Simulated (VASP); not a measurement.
# Si2W (C2/m) in VASP: a series of runs

Si2W is run at these levels: LDA; tasks: single point.

Program: VASP 6.6.1. These are calculated values, not measurements. Logs are shortened: lines on timing, memory, paths and dates and some standing lists are left out, and cuts for length are marked.

## Step 1: The cell of the first run

It takes space group C2/m (No. 12, monoclinic). Conventional cell: a = 4.612 Å, b = 4.474 Å, c = 4.481 Å, α = 90.00°, β = 118.52°, γ = 90.00°. Si (site symmetry m) has 9 Si at 2.59 to 3.21 Å and 5 W at 2.60 to 2.70 Å within 3.4 Å. Within 3.4 Å of W (site symmetry 2/m) lie 10 Si at 2.60 to 2.70 Å and 4 W at 3.21 Å.

## Step 2: Single point, LDA (equal xy, yz and zx shear strains of +3 %)

File INCAR:

```
SYSTEM = Si2W
  PREC = Accurate
  ENCUT = 520
  EDIFF = 1E-6
  ISMEAR = -1
  SIGMA = 0.05
  LREAL = .False.
  LASPH = .True.
  NELM = 60
  ALGO = Normal
  ISIF = 2
  LWAVE = .False.
  LCHARG = .False.
  NBANDS = 18
```

File KPOINTS:

```
Automatic mesh
0
Gamma
  11 11 14
  0 0 0
```

File POSCAR:

```
Si2W
1.0
   -1.5228100000      1.6410100000      3.9400000000
    1.6410100000     -1.5228100000      3.9400000000
    1.5709900000      1.5709900000     -3.8918200000
Si W
2 1
Direct
    0.3330000000      0.3330000000      0.0000000000
    0.6670000000      0.6670000000      0.0000000000
    0.0000000000      0.0000000000      0.0000000000
```

Potentials or basis: VASP PAW LDA potentials, release 64 (Si, W_sv).

The run is started by

```sh
$ cat potpaw_LDA.64/Si/POTCAR potpaw_LDA.64/W_sv/POTCAR > POTCAR
$ mpirun -np 1 vasp_std > vasp.out
```

OUTCAR:

```text
SYSTEM = Si2W
   PREC = Accurate
   ENCUT = 520
   EDIFF = 1E-6
   ISMEAR = -1
   LREAL = .False.
   LASPH = .True.
   NELM = 60
   ISIF = 2

 ion  position               nearest neighbor table
   1  0.333  0.333  0.000-   2 2.59   2 2.59   3 2.60   3 2.60   2 2.60   3 2.61   3 2.62   2 2.63
                             2 2.70   3 2.70
   2  0.667  0.667  0.000-   1 2.59   1 2.59   3 2.60   3 2.60   1 2.60   3 2.61   3 2.62   1 2.63
                             1 2.70   3 2.70
   3  0.000  0.000  0.000-   2 2.60   2 2.60   1 2.60   1 2.60   1 2.61   2 2.61   2 2.62   1 2.62
                             2 2.70   1 2.70

  Warning from LATTYP: Got some problem with cell dimensions!
  Tried to take original basis but could not verify dimensions!
  LATTYP: Found a base centered monoclinic cell.
 ALAT       =     4.6115976098
 B/A-ratio  =     0.9702314754
 C/A-ratio  =     0.9717512904
 COS(beta)  =    -0.4775171891

  Lattice vectors:

 A1 = (  -0.0481800000,  -3.2120000000,  -0.0481800000)
 A2 = (  -3.2120000000,  -0.0481800000,  -0.0481800000)
 A3 = (   1.5709900000,   1.5709900000,  -3.8918200000)

Analysis of symmetry for initial positions (statically):
=====================================================================
 Subroutine PRICEL returns:
 Original cell was already a primitive cell.

 Routine SETGRP: Setting up the symmetry group for a
 base centered monoclinic supercell.

 Subroutine GETGRP returns: Found  4 space group operations
 (whereof  4 operations were pure point group operations)
 out of a pool of  4 trial point group operations.

The static configuration has the point symmetry C_2h.

Analysis of symmetry for dynamics (positions and initial velocities):
=====================================================================
 Subroutine PRICEL returns:
 Original cell was already a primitive cell.

 Routine SETGRP: Setting up the symmetry group for a
 base centered monoclinic supercell.

 Subroutine GETGRP returns: Found  4 space group operations
 (whereof  4 operations were pure point group operations)
 out of a pool of  4 trial point group operations.

The dynamic configuration has the point symmetry C_2h.

 Subroutine INISYM returns: Found  4 space group operations
 (whereof  4 operations are pure point group operations),
 and found     1 'primitive' translations

----------------------------------------------------------------------------------------

                                     Primitive cell

  volume of cell :      40.6216

  direct lattice vectors                    reciprocal lattice vectors
    -1.522810000  1.641010000  3.940000000    -0.006479268  0.309594340  0.122356827
     1.641010000 -1.522810000  3.940000000     0.309594340 -0.006479268  0.122356827
     1.570990000  1.570990000 -3.891820000     0.306867580  0.306867580 -0.009206027

  length of vectors
     4.531607233  4.531607233  4.481325928     0.332959201  0.332959201  0.434073927

  position of ions in fractional coordinates (direct lattice)
     0.333000000  0.333000000  0.000000000
     0.667000000  0.667000000  0.000000000
     0.000000000  0.000000000  0.000000000

  ion indices of the primitive-cell ions
   primitive index   ion index
                 1           1
                 2           2
                 3           3

----------------------------------------------------------------------------------------

 KPOINTS: Automatic mesh

Automatic generation of k-mesh.
 Grid dimensions read from file:
 generate k-points for:   11   11   14

 Generating k-lattice:

  Cartesian coordinates                     Fractional coordinates (reciprocal lattice)
    -0.000589024  0.028144940  0.011123348     0.090909091  0.000000000 -0.000000000
     0.028144940 -0.000589024  0.011123348     0.000000000  0.090909091 -0.000000000
     0.021919113  0.021919113 -0.000657573     0.000000000  0.000000000  0.071428571

  Length of vectors
     0.030269018  0.030269018  0.031005280

  Shift w.r.t. Gamma in fractional coordinates (k-lattice)
     0.000000000  0.000000000  0.000000000

 Subroutine IBZKPT returns following result:
 ===========================================

 Found    468 irreducible k-points:

 Following reciprocal coordinates:
            Coordinates               Weight
  0.000000  0.000000  0.000000      1.000000
  0.090909  0.000000 -0.000000      4.000000
  0.181818 -0.000000  0.000000      4.000000
  0.272727  0.000000 -0.000000      4.000000
  0.363636  0.000000  0.000000      4.000000
  0.454545 -0.000000  0.000000      4.000000
[... 16 lines left out ...]
 -0.272727  0.181818  0.000000      4.000000
 -0.181818  0.181818  0.000000      2.000000
 [... further k-points ...]
   k-points           NKPTS =    468   k-points in BZ     NKDIM =    468   number of bands    NBANDS=     18
   number of dos      NEDOS =    301   number of ions     NIONS =      3
   total plane-waves  NPLWV =  46656
   dimension x,y,z NGX =    36 NGY =   36 NGZ =   36
   dimension x,y,z NGXF=    72 NGYF=   72 NGZF=   72
   ions per type =               2   1
   NGX,Y,Z   is equivalent  to a cutoff of  13.21, 13.21, 13.36 a.u.
   NGXF,Y,Z  is equivalent  to a cutoff of  26.41, 26.41, 26.71 a.u.
 SYSTEM =  Si2W
   PREC   = accura    normal or accurate (medium, high low for compatibility)
   ISTART =      0    job   : 0-new  1-cont  2-samecut
   ICHARG =      2    charge: 1-file 2-atom 10-const
   ISPIN  =      1    spin polarized calculation?
   LNONCOLLINEAR =      F non collinear calculations
   LSORBIT =      F    spin-orbit coupling
   LASPH  =      T    aspherical Exc in radial PAW
   ENCUT  =  520.0 eV  38.22 Ry    6.18 a.u.   8.43  8.43  8.33*2*pi/ulx,y,z
   NELM   =     60;   NELMIN=  2; NELMDL= -5     # of ELM steps
   EDIFF  = 0.1E-05   stopping-criterion for ELM
   LREAL  =      F    real-space projection
   EDIFFG = 0.1E-04   stopping-criterion for IOM
   NSW    =      0    number of steps for IOM
   IBRION =     -1    ionic relax: 0-MD 1-quasi-New 2-CG
   NFREE  =      0    steps in history (QN), initial steepest desc. (CG)
   ISIF   =      2    stress and relaxation
   ISYM   =      2    0-nonsym 1-usesym 2-fastsym
   POTIM  = 0.5000    time-step for ionic-motion
   TEBEG  =    0.0;   TEEND  =   0.0 temperature during run
   PSTRESS=    0.0 pullay stress
   NELECT =      22.0000    total number of electrons
   NUPDOWN=      -1.0000    fix difference up-down
   EMIN   =  10.00;   EMAX   =-10.00  energy-range for DOS
   EFERMI =   0.00;   METHOD = LEGACY
   ISMEAR =    -1;   SIGMA  =   0.05  broadening in eV -4-tet -1-fermi 0-gaus
   EFERMI_NEDOS =   21; number of points for ismear=-14 and -15
   IALGO  =     38    algorithm
   IMIX   =      4    mixing-type and parameters
     AMIX     =   0.40;   BMIX     =  1.00
     AMIX_MAG =   1.60;   BMIX_MAG =  1.00
  volume/ion in A,a.u.               =      13.54        91.38
  Fermi-wavevector in a.u.,A,eV,Ry     =   1.334433  2.521712 24.228045  1.780711
  Thomas-Fermi vector in A             =   2.463215
   LORBIT       =      0    0 simple, 1 ext, 2 COOP (PROOUT), +10 PAW based schemes
   GGA     = CA    functional components
   LHFCALC =     F    Hartree Fock is set to
   AEXX    =    0.0000 exact exchange contribution
   IVDW    =     0    specifies the selected vdW correction
   LEPSILON=     F    determine dielectric tensor
   LRPA    =     F    only Hartree local field effects (RPA)
 non-spin polarized calculation
  energy-cutoff  :      520.00
  volume of cell :       40.62
 maximum number of plane-waves:      1113
 NGX is ok and might be reduce to    36

 number of electron      22.0000000 magnetization

 Free energy of the ion-electron system (eV)
  ---------------------------------------------------
  ext. energy  EPLUGINS =         0.00000000
  ---------------------------------------------------
  free energy    TOTEN  =       -27.26660437 eV

  energy without entropy =      -27.26415004  energy(sigma->0) =      -27.26537721

 E-fermi :  11.8146     XC(G=0): -12.6256

 val. band max:       11.8018695516   @ k =   0.2727   0.2727   0.2143
 cond. band min:      11.8406560695   @ k =  -0.3636   0.4545   0.3571
 fundamental gap:      0.0387865179
 Fermi energy:        11.8146070124

 k-point     1 :       0.0000    0.0000    0.0000
  band No.  band energies     occupation
      1     -61.5946      2.00000
      2     -26.1320      2.00000
      3     -26.0772      2.00000
      4     -26.0760      2.00000
      5      -2.1523      2.00000
      6       5.0695      2.00000
[... 10 lines left out ...]
     17      17.3289      0.00000
     18      17.3823      0.00000

 k-point     2 :       0.0909    0.0000   -0.0000
  band No.  band energies     occupation
      1     -61.5940      2.00000
      2     -26.1320      2.00000
      3     -26.0931      2.00000
      4     -26.0750      2.00000
      5      -1.9988      2.00000
      6       5.0960      2.00000
[... 10 lines left out ...]
     17      17.3558      0.00000
     18      17.9288      0.00000

 k-point     3 :       0.1818   -0.0000    0.0000
  band No.  band energies     occupation
      1     -61.5923      2.00000
      2     -26.1501      2.00000
      3     -26.1185      2.00000
      4     -26.0708      2.00000
      5      -1.5471      2.00000
      6       5.0826      2.00000
[... 10 lines left out ...]
     17      17.7858      0.00000
     18      19.2273      0.00000

 k-point     4 :       0.2727    0.0000   -0.0000
  band No.  band energies     occupation
      1     -61.5901      2.00000
      2     -26.2079      2.00000
      3     -26.1173      2.00000
      4     -26.0652      2.00000
      5      -0.8227      2.00000
      6       4.6607      2.00000
[... 10 lines left out ...]
     17      18.7590      0.00000
     18      20.5663      0.00000

 k-point     5 :       0.3636    0.0000    0.0000
  band No.  band energies     occupation
      1     -61.5881      2.00000
      2     -26.2633      2.00000
      3     -26.1133      2.00000
      4     -26.0600      2.00000
      5       0.1339      2.00000
      6       3.6914      2.00000
[... 10 lines left out ...]
     17      18.8504      0.00000
     18      19.8404      0.00000

 k-point     6 :       0.4545   -0.0000    0.0000
  band No.  band energies     occupation
      1     -61.5869      2.00000
      2     -26.2961      2.00000
      3     -26.1107      2.00000
      4     -26.0569      2.00000
      5       1.2643      2.00000
      6       2.4968      2.00000
[... 10 lines left out ...]
     17      18.3358      0.00000
     18      18.7158      0.00000

 k-point     7 :       0.0909    0.0909   -0.0000
  band No.  band energies     occupation
      1     -61.5933      2.00000
      2     -26.1326      2.00000
      3     -26.0916      2.00000
      4     -26.0907      2.00000
      5      -1.8180      2.00000
      6       4.9295      2.00000
[... 10 lines left out ...]
     17      17.7991      0.00000
     18      17.8910      0.00000

 k-point     8 :       0.1818    0.0909   -0.0000
  band No.  band energies     occupation
      1     -61.5917      2.00000
      2     -26.1494      2.00000
      3     -26.1180      2.00000
      4     -26.0866      2.00000
      5      -1.3452      2.00000
      6       4.7791      2.00000
[... 10 lines left out ...]
     17      17.8015      0.00000
     18      19.1500      0.00000
[... 229 lines left out ...]
     17      19.1049      0.00000
     18      20.6099      0.00000

 k-point    20 :       0.4545    0.1818   -0.0000
  band No.  band energies     occupation
      1     -61.5846      2.00000
      2     -26.2871      2.00000
      3     -26.1256      2.00000
      4     -26.0980      2.00000
      5       1.8512      2.00000
      6       2.6332      2.00000
[... 10 lines left out ...]
     17      19.1564      0.00000
     18      20.3803      0.00000

 k-point    21 :      -0.4545    0.1818   -0.0000
  band No.  band energies     occupation
      1     -61.5846      2.00000
      2     -26.2872      2.00000
      3     -26.1256      2.00000
      4     -26.0976      2.00000
      5       1.4730      2.00000
      6       3.0403      2.00000
[... 10 lines left out ...]
     17      18.8689      0.00000
     18      19.8834      0.00000

 k-point    22 :      -0.3636    0.1818    0.0000
  band No.  band energies     occupation
      1     -61.5858      2.00000
      2     -26.2548      2.00000
      3     -26.1291      2.00000
      4     -26.1001      2.00000
      5       0.4296      2.00000
      6       4.2373      2.00000
[... 10 lines left out ...]
     17      18.0219      0.00000
     18      19.6338      0.00000

 k-point    23 :      -0.2727    0.1818    0.0000
  band No.  band energies     occupation
      1     -61.5878      2.00000
      2     -26.2002      2.00000
      3     -26.1350      2.00000
      4     -26.1044      2.00000
      5      -0.4406      2.00000
      6       5.4263      2.00000
[... 10 lines left out ...]
     17      17.9202      0.00000
     18      19.4440      0.00000

 k-point    24 :      -0.1818    0.1818    0.0000
  band No.  band energies     occupation
      1     -61.5900      2.00000
      2     -26.1467      2.00000
      3     -26.1363      2.00000
      4     -26.1077      2.00000
      5      -1.0816      2.00000
      6       5.9388      2.00000
[... 10 lines left out ...]
     17      19.2994      0.00000
     18      19.3065      0.00000

 [... further k-points ...]

------------------------ aborting loop because EDIFF is reached ----------------------------------------

  FORCE on cell =-STRESS in cart. coord.  units (eV):
  Direction    XX          YY          ZZ          XY          YZ          ZX
  --------------------------------------------------------------------------------------
  -------------------------------------------------------------------------------------
  Total       -1.2144971     -1.2144971     -2.0460512     -1.3846404     -1.4010649     -1.4010648
  in kB      -47.9016056    -47.9016056    -80.6993601    -54.6123172    -55.2601245    -55.2601215
  external PRESSURE =     -58.8341904 kB  Pullay stress =       0.0000000 kB

 VOLUME and BASIS-vectors are now :
 -----------------------------------------------------------------------------
  energy-cutoff  :      520.00
  volume of cell :       40.62
      direct lattice vectors                 reciprocal lattice vectors
    -1.522810000  1.641010000  3.940000000    -0.006479268  0.309594340  0.122356827
     1.641010000 -1.522810000  3.940000000     0.309594340 -0.006479268  0.122356827
     1.570990000  1.570990000 -3.891820000     0.306867580  0.306867580 -0.009206027

 POSITION                                       TOTAL-FORCE (eV/Angst)
 -----------------------------------------------------------------------------------
      0.03936      0.03936      2.62404         0.001263      0.001263      0.296823
      0.07884      0.07884      5.25596        -0.001263     -0.001263     -0.296823
      0.00000      0.00000      0.00000        -0.000000     -0.000000     -0.000000
 -----------------------------------------------------------------------------------
    total drift:                                0.000000      0.000000     -0.000000

  FREE ENERGIE OF THE ION-ELECTRON SYSTEM (eV)
  ---------------------------------------------------
  free  energy   TOTEN  =       -27.2666043677 eV

  energy  without entropy=      -27.2641500423  energy(sigma->0) =      -27.26537721
```

It took 9.6 min on 1 thread of AMD EPYC 7R43 (Zen 3), shared host; peak memory 0.39 GiB.

What came out:

```
Free energy            : -27.2666 eV
Pressure               : -5.9 GPa
Largest force          : 0.297 eV/Å
Band gap on the k mesh : zero (bands 11 and 12 overlap by 1.08 eV)
```

Forces on the atoms (eV/Å):
```
Si   0.001  0.001  0.297
Si  -0.001 -0.001 -0.297
W    0.000  0.000  0.000
```

Stress tensor (GPa, compression positive):
```
-4.79 -5.46 -5.53
-5.46 -4.79 -5.53
-5.53 -5.53 -8.07
```

Caveat: the cell differs from its parent crystal (equal xy, yz and zx shear strains of +3 %); the cell stands under tension; spin-orbit coupling is left out, which moves the levels of the heavy elements.

[end of part 1 of 2]

The gap in the log of VASP goes by the Fermi energy; the results here count the filled bands.